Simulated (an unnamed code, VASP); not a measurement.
**Two plane-wave programs on CoSn**

The input INCAR:

```
PREC     = Accurate       # precision mode
ENCUT    = 520            # plane-wave cutoff, eV
EDIFF    = 1E-6           # SCF threshold, eV
ISMEAR   = -1             # smearing method
SIGMA    = 0.05           # smearing width, eV
LREAL    = F              # projectors in reciprocal space
LASPH    = T              # aspherical terms in the spheres
NELM     = 150            # most SCF steps
ALGO     = Normal         # electronic algorithm
ISIF     = 2              # what is computed and relaxed
LWAVE    = F              # write WAVECAR
LCHARG   = T              # write CHGCAR
ISPIN    = 2              # spin polarisation
MAGMOM   = 0 0 0 1.5 1.5 1.5 # initial moments
LORBIT   = 11             # projections on sites
NUPDOWN  = 4.5            # fixed moment
LMAXMIX  = 4              # l up to which the mixer works
GGA      = PS             # functional
LELF     = T              # ELF
LVHAR    = T            
NBANDS   = 48             # bands
```

KPOINTS

```
regular mesh
0
Gamma
  5 5 6
```

The input POSCAR:

```
CoSn
1.0
    5.2460399276      0.0000000000      0.0000000000
   -2.6230199638      4.5432038466      0.0000000000
    0.0000000000      0.0000000000      4.1875903000
Sn Co
3 3
Direct
    0.0000000000      0.0000000000      0.0000000000
    0.3333333333      0.6666666667      0.5000000000
    0.6666666667      0.3333333333      0.5000000000
    0.5000000000      0.0000000000      0.0000000000
    0.5000000000      0.5000000000      0.0000000000
    0.0000000000      0.5000000000      0.0000000000
```

input.yaml

```yaml
crystal:
  lattice:
    - [5.2460399276, 0.0, 0.0]
    - [-2.6230199638, 4.5432038466, 0.0]
    - [0.0, 0.0, 4.1875903]
  atoms:
    - { symbol: Sn, position: [0.0, 0.0, 0.0] }
    - { symbol: Sn, position: [0.3333333333, 0.6666666667, 0.5] }
    - { symbol: Sn, position: [0.6666666667, 0.3333333333, 0.5] }
    - { symbol: Co, position: [0.5, 0.0, 0.0], spin: 1.5 }
    - { symbol: Co, position: [0.5, 0.5, 0.0], spin: 1.5 }
    - { symbol: Co, position: [0.0, 0.5, 0.0], spin: 1.5 }
hamiltonian:
  xc: pbesol
  pseudopotentials: { kind: paw }
magnetization:
  spin_polarized: true
  initial_magnetization: 4.5
  spin_locking: { lock_magnetization: hard }
kpoints:
  mp_grid: { grid: [5, 5, 6] }
scf:
  occupations: { method: fermi_dirac, width: 0.05 }
  lower_state_search: "off"
output:
  forces: true
  stress: true
  eigenvalues: true
```

Alike in both runs: task single point; functional PBEsol; k mesh 5 × 5 × 6; occupations fermi-dirac, width 0.05 eV; collinear spin; fixed moment 4.5 μB.

|  | VASP | unnamed code |
| --- | --- | --- |
| version | VASP 6.6.1 | unnamed code |
| potentials or method | VASP PAW PBE potentials, release 64 (Sn_d, Co) | unnamed-code PAW |
| plane-wave cutoff (eV) | 520 | 420 |
| valence electrons in the cell | 69 | 93 |

The unnamed code gave:

* pressure (GPa): 3.4
* traceless stress, the component that is largest in VASP (GPa): 1.78
* net moment per atom (μB): 0.75
* size of the moment on the site where the two differ most (μB): 0.07

Q: What did VASP give for the same quantities?

A: Pressure (GPa): 3.3; traceless stress, the component that is largest in VASP (GPa): 1.71; net moment per atom (μB): 0.75; size of the moment on the site where the two differ most (μB): 0.11.

VASP's potentials were made for PBE, not for PBEsol. Site moments also hang on the region over which each program counts them. The functional is the same, so the differences come from potentials, cutoffs and numerics. VASP's potentials hold 69 valence electrons a cell and the unnamed code's 93, so a difference there can come from the potentials and not from the codes.

Cost of the runs:

- unnamed code: 11 s of wall time on 2 threads of an Arm Neoverse V2, started by `dft run input.yaml --threads 2 --pin off --max-ram 5632MiB --backend cpu --events-out ev --progress --plain --runs-dir out`.

Each run was timed once on a host shared with other jobs, which can slow it. A run may also have computed things that aren't shown. The unnamed code was a development build. These times show the scale of the cost.
